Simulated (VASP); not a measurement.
# NbSn2 (P1) in VASP: notebook

NbSn2 is run at these levels: PBEsol; tasks: single point.

All numbers are computed with VASP 6.6.1; they aren't measurements. Logs are shortened: lines on timing, memory, paths and dates and some standing lists are left out, and cuts for length are marked.

## 1. The cell of the first run

The typed cell holds 12 atoms: a = 5.618 Å, b = 9.919 Å, c = 5.651 Å, α = 98.09°, β = 60.20°, γ = 106.45°.

## 2. Single point, PBEsol

INCAR reads:

```
PREC     = Accurate       # precision mode
ENCUT    = 400            # plane-wave cutoff, eV
EDIFF    = 1E-6           # SCF threshold, eV
ISMEAR   = -1             # smearing method
SIGMA    = 0.1            # smearing width, eV
LREAL    = F              # projectors in reciprocal space
LASPH    = T              # aspherical terms in the spheres
NELM     = 120            # most SCF steps
ALGO     = Normal         # electronic algorithm
ISIF     = 2              # what is computed and relaxed
LWAVE    = F              # write WAVECAR
LCHARG   = T              # write CHGCAR
GGA      = PS             # functional
LELF     = T              # ELF
LVHAR    = T            
NBANDS   = 94             # bands
GGA_COMPAT= F
```

KPOINTS reads:

```
Automatic mesh
0
Gamma
  3 2 3
```

POSCAR reads:

```
NbSn2
1.0
    0.0000002900      5.6177070000     -0.0000001500
   -0.0000001400     -2.8088532500      9.5127110700
    4.9038181400      2.8088532500     -0.0000000700
Sn Nb
8 4
Direct
    0.4204659943      0.8318173447     -0.0017843250
    0.5817237375      0.1663957915      0.0026234363
    0.8323225983      0.6661891771      0.5010607616
    0.6663397680      0.3352388306      0.4968134593
    0.8291115995     -0.0018567632      0.3399360889
    0.1658345539      0.0005818606      0.6640910937
    0.4168546331      0.4994450098      0.1645399413
    0.0808135897      0.5027820183      0.8426662509
    0.1268917912      0.2515142110     -0.0023502098
    0.8753439051      0.7476621626     -0.0018076015
    0.1231417392      0.2466032066      0.4986073971
    0.3812500736      0.7553134999      0.4981355192
```

Potentials or basis: VASP PAW PBE potentials, release 64 (Sn_d, Nb_sv).

Run with:

```bash
> cat potpaw_PBE.64/Sn_d/POTCAR potpaw_PBE.64/Nb_sv/POTCAR > POTCAR
> mpirun -np 1 vasp_std > vasp.out
```

OUTCAR:

```text
PREC = Accurate
   ENCUT = 400
   EDIFF = 1E-6
   ISMEAR = -1
   LREAL = F
   LASPH = T
   NELM = 120
   ISIF = 2
   GGA = PS

 ion  position               nearest neighbor table
   1  0.420  0.832  0.998-  10 2.90  12 2.91  12 2.92  10 2.94   2 3.18   3 3.22   3 3.26   8 3.52
                             7 3.55   5 3.60   6 3.60   5 3.62   6 3.64   5 3.65   6 3.65
   2  0.582  0.166  0.003-  11 2.91   9 2.92   9 2.92  11 2.94   1 3.18   4 3.22   4 3.28   7 3.56
                             8 3.58   6 3.61   6 3.61   5 3.62   5 3.63   5 3.63   6 3.63
   3  0.832  0.666  0.501-  12 2.92  10 2.92  10 2.94  12 2.95   4 3.15   1 3.22   1 3.26   5 3.54
                             6 3.56   8 3.58   8 3.62   7 3.62   7 3.62   7 3.62   8 3.63
   4  0.666  0.335  0.497-  11 2.92   9 2.93   9 2.94  11 2.94   3 3.15   2 3.22   2 3.28   6 3.57
                             8 3.58   5 3.59   7 3.59   7 3.61   7 3.63   8 3.63   8 3.66
   5  0.829  0.998  0.340-  12 2.81  11 2.85  10 2.91   9 2.94   6 3.22   6 3.24   6 3.31   3 3.54
                             4 3.59   1 3.60   1 3.62   2 3.62   2 3.63   2 3.63   1 3.65
   6  0.166  0.001  0.664-  11 2.84  12 2.86   9 2.89  10 2.91   5 3.22   5 3.24   5 3.31   3 3.56
                             4 3.57   1 3.60   2 3.61   2 3.61   2 3.63   1 3.64   1 3.65
   7  0.417  0.499  0.165-   9 2.86  10 2.87  11 2.91  12 2.93   8 3.22   8 3.23   8 3.33   1 3.55
                             2 3.56   4 3.59   4 3.61   3 3.62   3 3.62   3 3.62   4 3.63
   8  0.081  0.503  0.843-  10 2.83   9 2.87  12 2.94  11 2.96   7 3.22   7 3.23   7 3.33   1 3.52
                             4 3.58   3 3.58   2 3.58   3 3.62   3 3.63   4 3.63   4 3.66
   9  0.127  0.252  0.998-  11 2.82  11 2.83   7 2.86   8 2.87   6 2.89   2 2.92   2 2.92   4 2.93
                             5 2.94   4 2.94
  10  0.875  0.748  0.998-  12 2.82   8 2.83  12 2.83   7 2.87   1 2.90   6 2.91   5 2.91   3 2.92
                             1 2.94   3 2.94
  11  0.123  0.247  0.499-   9 2.82   9 2.83   6 2.84   5 2.85   7 2.91   2 2.91   4 2.92   2 2.94
                             4 2.94   8 2.96
  12  0.381  0.755  0.498-   5 2.81  10 2.82  10 2.83   6 2.86   1 2.91   3 2.92   1 2.92   7 2.93
                             8 2.94   3 2.95

  LATTYP: Found a face centered orthorhombic cell.
 ALAT       =     5.6177070000
 B/A-ratio  =     1.7458432756
 C/A-ratio  =     3.3866881968

  Lattice vectors:

 A1 = (   4.9038179900,  -0.0000005000,  -9.5127109900)
 A2 = (   0.0000001400,   2.8088532500,  -9.5127110700)
 A3 = (   4.9038181400,   2.8088532500,  -0.0000000700)

Analysis of symmetry for initial positions (statically):
=====================================================================
 Subroutine PRICEL returns:
 Original cell was already a primitive cell.

 Routine SETGRP: Setting up the symmetry group for a
 face centered orthorhombic supercell.

 Subroutine GETGRP returns: Found  1 space group operations
 (whereof  1 operations were pure point group operations)
[... 162 lines left out ...]
     AMIX     =   0.40;   BMIX     =  1.00
     AMIX_MAG =   1.60;   BMIX_MAG =  1.00
  volume/ion in A,a.u.               =      21.84       147.37
  Fermi-wavevector in a.u.,A,eV,Ry     =   1.400308  2.646198 26.679150  1.960862
  Thomas-Fermi vector in A             =   2.523281
   LORBIT       =      0    0 simple, 1 ext, 2 COOP (PROOUT), +10 PAW based schemes
   GGA     = PS    functional components
   LHFCALC =     F    Hartree Fock is set to
   AEXX    =    0.0000 exact exchange contribution
   IVDW    =     0    specifies the selected vdW correction
   LEPSILON=     F    determine dielectric tensor
   LRPA    =     F    only Hartree local field effects (RPA)
 non-spin polarized calculation
  energy-cutoff  :      400.00
  volume of cell :      262.06
 maximum number of plane-waves:      4772
 NGX is ok and might be reduce to    40
   NGX = 19   NGY = 33   NGZ = 19

 number of electron     163.9999990 magnetization

 Free energy of the ion-electron system (eV)
  ---------------------------------------------------
  ext. energy  EPLUGINS =         0.00000000
  ---------------------------------------------------
  free energy    TOTEN  =       -80.26454240 eV

  energy without entropy =      -80.08529806  energy(sigma->0) =      -80.17492023

 E-fermi :   9.7822     XC(G=0): -11.5257

 val. band max:        9.7313512311   @ k =   0.3333   0.5000   0.3333
 cond. band min:       9.8992139562   @ k =  -0.3333   0.5000   0.3333
 fundamental gap:      0.1678627251
 Fermi energy:         9.7821847135

 k-point     1 :       0.0000    0.0000    0.0000
  band No.  band energies     occupation
      1     -44.8130      2.00000
      2     -44.8061      2.00000
      3     -44.6921      2.00000
      4     -44.6851      2.00000
      5     -21.3581      2.00000
      6     -21.3527      2.00000
[... 959 lines left out ...]
     93      12.4933      0.00000
     94      12.6618      0.00000

------------------------ aborting loop because EDIFF is reached ----------------------------------------

  FORCE on cell =-STRESS in cart. coord.  units (eV):
  Direction    XX          YY          ZZ          XY          YZ          ZX
  --------------------------------------------------------------------------------------
  -------------------------------------------------------------------------------------
  Total       -0.4825723      0.8537113      0.7487768     -0.1162035      0.1054776      0.1317884
  in kB       -2.9503615      5.2194396      4.5778889     -0.7104476      0.6448713      0.8057310
  external PRESSURE =       2.2823223 kB  Pullay stress =       0.0000000 kB

 VOLUME and BASIS-vectors are now :
 -----------------------------------------------------------------------------
  energy-cutoff  :      400.00
  volume of cell :      262.06
      direct lattice vectors                 reciprocal lattice vectors
     0.000000290  5.617707000 -0.000000150    -0.101961361  0.178008578  0.052561247
    -0.000000140 -2.808853250  9.512711070    -0.000000000  0.000000003  0.105122504
     4.903818140  2.808853250 -0.000000070     0.203922740 -0.000000011 -0.000000000

 POSITION                                       TOTAL-FORCE (eV/Angst)
 -----------------------------------------------------------------------------------
      4.89507      2.82944      7.91284         0.017916     -0.130629      0.062133
      0.01286      2.80794      1.58288        -0.092910      0.022669      0.035241
      2.45711      4.21192      6.33726        -0.060939      0.076294     -0.030935
      2.43628      4.19714      3.18903         0.032717      0.086211     -0.035322
      1.66698      2.80890      9.49505        -0.046227      0.070015      0.290230
      3.25658      2.79531      0.00554        -0.058052      0.083344     -0.081835
      0.80687      1.40107      4.75108        -0.013808      0.043636      0.070222
      4.13228      1.40867      4.78282        -0.128036      0.057178     -0.282885
      4.89229      2.80863      2.39258         0.105622     -0.075516      0.082325
      4.89495      5.62113      7.11229         0.093705      0.094407      0.117093
      2.44508      1.39962      2.34586         0.102805     -0.093310      0.181611
      2.44277      1.41938      7.18508         0.047208     -0.234299     -0.407879
 -----------------------------------------------------------------------------------
    total drift:                                0.001592     -0.000883      0.000411

  FREE ENERGIE OF THE ION-ELECTRON SYSTEM (eV)
  ---------------------------------------------------
  free  energy   TOTEN  =       -80.2645424040 eV

  energy  without entropy=      -80.0852980625  energy(sigma->0) =      -80.17492023
```

Run time: 6.5 min. Hardware: 1 thread of Oxide Virtual Turin-like, shared host; peak memory 0.34 GiB.

What came out:

- Free energy: -80.2645 eV
- Pressure: 0.2 GPa
- Largest force: 0.473 eV/Å
- Band gap on the k mesh: zero (bands 82 and 83 overlap by 0.50 eV)

Forces on the atoms (eV/Å):
```
Sn   0.018 -0.131  0.062
Sn  -0.093  0.023  0.035
Sn  -0.061  0.076 -0.031
Sn   0.033  0.086 -0.035
Sn  -0.046  0.070  0.290
Sn  -0.058  0.083 -0.082
Sn  -0.014  0.044  0.070
Sn  -0.128  0.057 -0.283
Nb   0.106 -0.076  0.082
Nb   0.094  0.094  0.117
Nb   0.103 -0.093  0.182
Nb   0.047 -0.234 -0.408
```

Caveat: the k points lie up to 0.44 Å⁻¹ apart; the PAW data sets were made with another functional, which shifts forces and pressure a little; spin-orbit coupling is left out, which moves the levels of the heavy elements.

## 3. Single point, PBEsol

INCAR reads:

```
SYSTEM = NbSn2
PREC = Accurate ; ENCUT = 400
EDIFF = 1E-6 ; ISMEAR = -1
SIGMA = 0.1 ; LREAL = .False.
LASPH = .True. ; NELM = 120
ALGO = Normal ; ISIF = 2
LWAVE = .False. ; LCHARG = .False.
GGA = PS ; NBANDS = 94
GGA_COMPAT = .False.
```

KPOINTS reads:

```
regular mesh
0
Gamma
  3 2 3
  0 0 0
```

POSCAR reads:

```
NbSn2
1.0
    0.0000002900      5.6177070000     -0.0000001500
   -0.0000001400     -2.8088532500      9.5127110700
    4.9038181400      2.8088532500     -0.0000000700
Sn Nb
8 4
Direct
    0.4233895273      0.8300021945     -0.0022831203
    0.5835700830      0.1681442941      0.0044095955
    0.8324884845      0.6673605572      0.5014749287
    0.6656654117      0.3354728333      0.4956637429
    0.8261576105     -0.0029418377      0.3417734329
    0.1650103576      0.0011427942      0.6645132138
    0.4135236611      0.4991745296      0.1664413171
    0.0812275813      0.5047344586      0.8474637371
    0.1264174951      0.2486856797     -0.0043910686
    0.8787531750      0.7499122047     -0.0047345047
    0.1225859354      0.2469732378      0.4980280527
    0.3855357753      0.7560376889      0.4995974410
```

Potentials or basis: VASP PAW PBE potentials, release 64 (Sn_d, Nb_sv).

Run with:

```bash
> cat potpaw_PBE.64/Sn_d/POTCAR potpaw_PBE.64/Nb_sv/POTCAR > POTCAR
> mpirun -np 1 vasp_std > vasp.out
```

Run time: 9.6 min. Hardware: 1 thread of Oxide Virtual Turin-like, shared host; peak memory 0.35 GiB.

It converged, with:

```
Free energy            : -80.2118 eV
Pressure               : 0.3 GPa
Largest force          : 0.773 eV/Å
Band gap on the k mesh : zero (bands 82 and 83 overlap by 0.53 eV)
```

Forces in eV/Å, atoms in the order of the input:
```
Sn   0.088 -0.226  0.146
Sn  -0.114 -0.062 -0.007
Sn  -0.112  0.211 -0.123
Sn   0.045  0.133  0.003
Sn  -0.058  0.176  0.520
Sn  -0.147  0.130 -0.163
Sn  -0.041  0.131  0.154
Sn  -0.197  0.052 -0.458
Nb   0.229 -0.071  0.476
Nb   0.303  0.228 -0.157
Nb   0.116 -0.094  0.071
Nb  -0.112 -0.609 -0.463
```

Stress tensor (GPa, compression positive):
```
-0.08 -0.10  0.11
-0.10  0.62  0.00
 0.11  0.00  0.44
```

Levels at points of the mesh, in eV from the Fermi level:
```
           k point  band 80  band 81  band 82  band 83  band 84  band 85
(0.00, 0.00, 0.00)    -1.01    -0.97    -0.93    -0.42    -0.29     0.71
(0.00, 0.50, 0.00)    -1.14    -0.61    -0.56    -0.21    -0.15     0.71
```

Caveat: the k points lie up to 0.44 Å⁻¹ apart, too coarse for converged energies and pressures of a metal; the PAW data sets were made with another functional, which shifts forces and pressure a little; spin-orbit coupling is left out, which moves the levels of the heavy elements.

The gap in the log of VASP goes by the Fermi energy; the results here count the filled bands.